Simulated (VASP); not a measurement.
# Ga2PdS2 (P4mm) in VASP: relaxation of cell and atoms with PBE

Aim: the relaxation of cell and atoms of Ga2PdS2 with PBE.

Program: VASP 6.6.1. These are calculated values, not measurements. Logs are shortened: lines on timing, memory, paths and dates and some standing lists are left out, and cuts for length are marked.

**1. The cell of the first run**

It takes space group P4mm (No. 99, tetragonal). Conventional cell: a = 4.508 Å, b = 4.508 Å, c = 5.707 Å, α = 90.00°, β = 90.00°, γ = 90.00°. Within 3.2 Å of Ga (site symmetry 2mm) lie 2 Pd at 2.28 Å and 4 S at 2.41 to 3.02 Å and 4 Ga at 3.19 Å. Within 3.0 Å of Pd (site symmetry 4mm) lie 4 Ga at 2.28 Å. Within 3.2 Å of S (site symmetry 4mm) lie 4 Ga at 2.41 Å and 2 S at 2.84 to 2.86 Å. Within 3.7 Å of S (site symmetry 4mm) lie 2 S at 2.84 to 2.86 Å and 4 Ga at 3.02 Å and 4 Pd at 3.60 Å.

The cell was generated, and may not be a known phase.

**2. Relaxation of cell and atoms, PBE**

Contents of INCAR:

```
SYSTEM = Ga2PdS2
PREC = Accurate
ENCUT = 500
EDIFF = 1E-7
ISMEAR = 0
SIGMA = 0.15
LREAL = .False.
LASPH = .True.
NELM = 120
ALGO = Normal
ISIF = 3
LWAVE = .False.
LCHARG = .False.
GGA = PE
IBRION = 2
NSW = 36
EDIFFG = -0.08
GGA_COMPAT = .False.
NELMIN = 4
```

Contents of KPOINTS:

```
regular mesh
0
Gamma
  3 3 2
  0 0 0
```

Contents of POSCAR:

```
Ga2PdS2
1.0
    4.5084497900      0.0000000000      0.0000000000
    0.0000000000      4.5084497900      0.0000000000
    0.0000000000      0.0000000000      5.7069721900
Ga Pd S
2 1 2
Direct
    0.5000000000      0.0000000000      0.2174637100
    0.0000000000      0.5000000000      0.2174637100
    0.5000000000      0.5000000000      0.2775627900
    0.0000000000      0.0000000000      0.0677775000
    0.0000000000      0.0000000000      0.5693537900
```

Potentials or basis: VASP PAW PBE potentials, release 64 (Ga_d, Pd, S).

The run is started by

```
$ cat potpaw_PBE.64/Ga_d/POTCAR potpaw_PBE.64/Pd/POTCAR potpaw_PBE.64/S/POTCAR > POTCAR
$ mpirun -np 1 vasp_std > vasp.out
```

OUTCAR:

```text
SYSTEM = Ga2PdS2
   PREC = Accurate
   ENCUT = 500
   EDIFF = 1E-7
   ISMEAR = 0
   LREAL = .False.
   LASPH = .True.
   NELM = 120
   ISIF = 3
   GGA = PE
   IBRION = 2
   NSW = 36
   EDIFFG = -0.08
   NELMIN = 4

 ion  position               nearest neighbor table
   1  0.500  0.000  0.217-   3 2.28   3 2.28   4 2.41   4 2.41
   2  0.000  0.500  0.217-   3 2.28   3 2.28   4 2.41   4 2.41
   3  0.500  0.500  0.278-   1 2.28   2 2.28   1 2.28   2 2.28
   4  0.000  0.000  0.068-   1 2.41   2 2.41   2 2.41   1 2.41
   5  0.000  0.000  0.569-

  LATTYP: Found a simple tetragonal cell.
 ALAT       =     4.5084497900
 C/A-ratio  =     1.2658391367

  Lattice vectors:

 A1 = (   4.5084497900,   0.0000000000,   0.0000000000)
 A2 = (   0.0000000000,   4.5084497900,   0.0000000000)
 A3 = (   0.0000000000,   0.0000000000,   5.7069721900)

Analysis of symmetry for initial positions (statically):
=====================================================================
 Subroutine PRICEL returns:
 Original cell was already a primitive cell.

 Routine SETGRP: Setting up the symmetry group for a
 simple tetragonal supercell.

 Subroutine GETGRP returns: Found  8 space group operations
 (whereof  8 operations were pure point group operations)
 out of a pool of 16 trial point group operations.

The static configuration has the point symmetry C_4v.

Analysis of symmetry for dynamics (positions and initial velocities):
=====================================================================
 Subroutine PRICEL returns:
 Original cell was already a primitive cell.

 Routine SETGRP: Setting up the symmetry group for a
 simple tetragonal supercell.

 Subroutine GETGRP returns: Found  8 space group operations
 (whereof  8 operations were pure point group operations)
 out of a pool of 16 trial point group operations.

The dynamic configuration has the point symmetry C_4v.

 Subroutine INISYM returns: Found  8 space group operations
 (whereof  8 operations are pure point group operations),
 and found     1 'primitive' translations

----------------------------------------------------------------------------------------

                                     Primitive cell

  volume of cell :     116.0006

  direct lattice vectors                    reciprocal lattice vectors
     4.508449790  0.000000000  0.000000000     0.221805731  0.000000000  0.000000000
     0.000000000  4.508449790  0.000000000     0.000000000  0.221805731  0.000000000
[... 65 lines left out ...]
   ICHARG =      2    charge: 1-file 2-atom 10-const
   ISPIN  =      1    spin polarized calculation?
   LNONCOLLINEAR =      F non collinear calculations
   LSORBIT =      F    spin-orbit coupling
   LASPH  =      T    aspherical Exc in radial PAW
   ENCUT  =  500.0 eV  36.75 Ry    6.06 a.u.   8.22  8.22 10.41*2*pi/ulx,y,z
   NELM   =    120;   NELMIN=  4; NELMDL= -5     # of ELM steps
   EDIFF  = 0.1E-06   stopping-criterion for ELM
   LREAL  =      F    real-space projection
   EDIFFG = -.8E-01   stopping-criterion for IOM
   NSW    =     36    number of steps for IOM
   IBRION =      2    ionic relax: 0-MD 1-quasi-New 2-CG
   NFREE  =      1    steps in history (QN), initial steepest desc. (CG)
   ISIF   =      3    stress and relaxation
   ISYM   =      2    0-nonsym 1-usesym 2-fastsym
   POTIM  = 0.5000    time-step for ionic-motion
   TEBEG  =    0.0;   TEEND  =   0.0 temperature during run
   PSTRESS=    0.0 pullay stress
   NELECT =      48.0000    total number of electrons
   NUPDOWN=      -1.0000    fix difference up-down
   EMIN   =  10.00;   EMAX   =-10.00  energy-range for DOS
   EFERMI =   0.00;   METHOD = LEGACY
   ISMEAR =     0;   SIGMA  =   0.15  broadening in eV -4-tet -1-fermi 0-gaus
   EFERMI_NEDOS =   21; number of points for ismear=-14 and -15
   IALGO  =     38    algorithm
   IMIX   =      4    mixing-type and parameters
     AMIX     =   0.40;   BMIX     =  1.00
     AMIX_MAG =   1.60;   BMIX_MAG =  1.00
  volume/ion in A,a.u.               =      23.20       156.56
  Fermi-wavevector in a.u.,A,eV,Ry     =   1.219931  2.305335 20.248611  1.488231
  Thomas-Fermi vector in A             =   2.355166
   LORBIT       =      0    0 simple, 1 ext, 2 COOP (PROOUT), +10 PAW based schemes
   GGA     = PE    functional components
   LHFCALC =     F    Hartree Fock is set to
   AEXX    =    0.0000 exact exchange contribution
   IVDW    =     0    specifies the selected vdW correction
   LEPSILON=     F    determine dielectric tensor
   LRPA    =     F    only Hartree local field effects (RPA)
 conjugate gradient relaxation of ions
 non-spin polarized calculation
 Gauss-broadening in eV      SIGMA  =   0.15
  energy-cutoff  :      500.00
  volume of cell :      116.00
 maximum number of plane-waves:      2977
 NGX is ok and might be reduce to    36

--------------------------------------- Ionic step        1  -------------------------------------------

 number of electron      48.0000004 magnetization

 Free energy of the ion-electron system (eV)
  ---------------------------------------------------
  ext. energy  EPLUGINS =         0.00000000
  ---------------------------------------------------
  free energy    TOTEN  =       -17.40448604 eV

  energy without entropy =      -17.35829516  energy(sigma->0) =      -17.38139060

------------------------ aborting loop because EDIFF is reached ----------------------------------------

  FORCE on cell =-STRESS in cart. coord.  units (eV):
  Direction    XX          YY          ZZ          XY          YZ          ZX
  --------------------------------------------------------------------------------------
  -------------------------------------------------------------------------------------
  Total       12.0397708     12.0397708     -1.7569451      0.0000000      0.0000000      0.0000000
  in kB      166.2909339    166.2909339    -24.2665780      0.0000000      0.0000000      0.0000000
  external PRESSURE =     102.7717633 kB  Pullay stress =       0.0000000 kB
[... 487 lines left out ...]
     27       6.6639      0.00000
     28       8.1437      0.00000

[... ionic steps 4 to 31 ...]

--------------------------------------- Ionic step       32  -------------------------------------------

 number of electron      48.0000015 magnetization

------------------------ aborting loop because EDIFF is reached ----------------------------------------
[... 73 lines left out ...]
--------------------------------------- Ionic step       34  -------------------------------------------

 number of electron      48.0000015 magnetization

 Free energy of the ion-electron system (eV)
  ---------------------------------------------------
  ext. energy  EPLUGINS =         0.00000000
  ---------------------------------------------------
  free energy    TOTEN  =       -19.76845220 eV

  energy without entropy =      -19.76684162  energy(sigma->0) =      -19.76764691

 E-fermi :   3.8861     XC(G=0):  -9.2956

 val. band max:        3.6666240775   @ k =   0.0000   0.0000   0.0000
 cond. band min:       4.1505793429   @ k =   0.3333   0.0000   0.5000
 fundamental gap:      0.4839552654
 Fermi energy:         3.8861155400
[... 216 lines left out ...]
  FREE ENERGIE OF THE ION-ELECTRON SYSTEM (eV)
  ---------------------------------------------------
  free  energy   TOTEN  =       -19.7684522018 eV

  energy  without entropy=      -19.7668416223  energy(sigma->0) =      -19.76764691

 reached required accuracy - stopping structural energy minimisation
```

OSZICAR:

```text
N       E                     dE             d eps       ncg     rms          rms(c)
DAV:   1     0.421189521272E+03    0.42119E+03   -0.22263E+04   340   0.231E+03
DAV:   2     0.368307895006E+02   -0.38436E+03   -0.37236E+03   372   0.567E+02
DAV:   3    -0.149435414878E+02   -0.51774E+02   -0.49264E+02   400   0.155E+02
[... 447 lines left out ...]
DAV:   6    -0.197684513592E+02    0.58809E-06   -0.66685E-05   368   0.707E-02    0.185E-02
DAV:   7    -0.197684516923E+02   -0.33313E-06   -0.88998E-06   460   0.187E-02    0.876E-03
DAV:   8    -0.197684519174E+02   -0.22511E-06   -0.11892E-06   448   0.101E-02    0.444E-03
DAV:   9    -0.197684521655E+02   -0.24804E-06   -0.31365E-07   352   0.470E-03    0.930E-04
DAV:  10    -0.197684522018E+02   -0.36298E-07   -0.68133E-08   204   0.210E-03
  34 F= -.19768452E+02 E0= -.19767647E+02  d E =-.369866E-02
```

Run time: 13 min. Hardware: 1 thread of Intel Xeon 8481C, shared host; peak memory 0.24 GiB.

Results:

- Free energy: -19.7685 eV
- Relaxed volume: 23.22 Å³/atom
- Relaxed cell: a = 4.524 Å, b = 4.524 Å, c = 5.672 Å, α = 90.00°, β = 90.00°, γ = 90.00°
- Space group after relaxing (to 0.1 Å): P4mm (No. 99)
- Pressure after relaxing: -0.1 GPa
- Largest force after relaxing: 0.035 eV/Å
- Band gap on the k mesh: zero (bands 24 and 25 overlap by 0.63 eV)

Forces in eV/Å, atoms in the order of the input:
```
Ga   0.000  0.000  0.017
Ga   0.000  0.000  0.017
Pd   0.000  0.000 -0.009
S    0.000  0.000 -0.035
S    0.000  0.000  0.010
```

Final structure:
```
Ga Pd S
1.0
     4.52366    0.00000    0.00000
     0.00000    4.52366    0.00000
     0.00000    0.00000    5.67249
Ga Pd S
2 1 2
Direct
  0.50000 0.00000 0.21715
  0.00000 0.50000 0.21715
  0.50000 0.50000 0.39330
  0.00000 0.00000 0.94291
  0.00000 0.00000 0.57911
```

Caveat: the k points lie up to 0.55 Å⁻¹ apart in the final cell, too coarse for converged energies and pressures of a metal; the relaxation stopped at a loose force limit of 0.08 eV/Å, so its end isn't a converged minimum.

The gap in the log of VASP goes by the Fermi energy; the results here count the filled bands.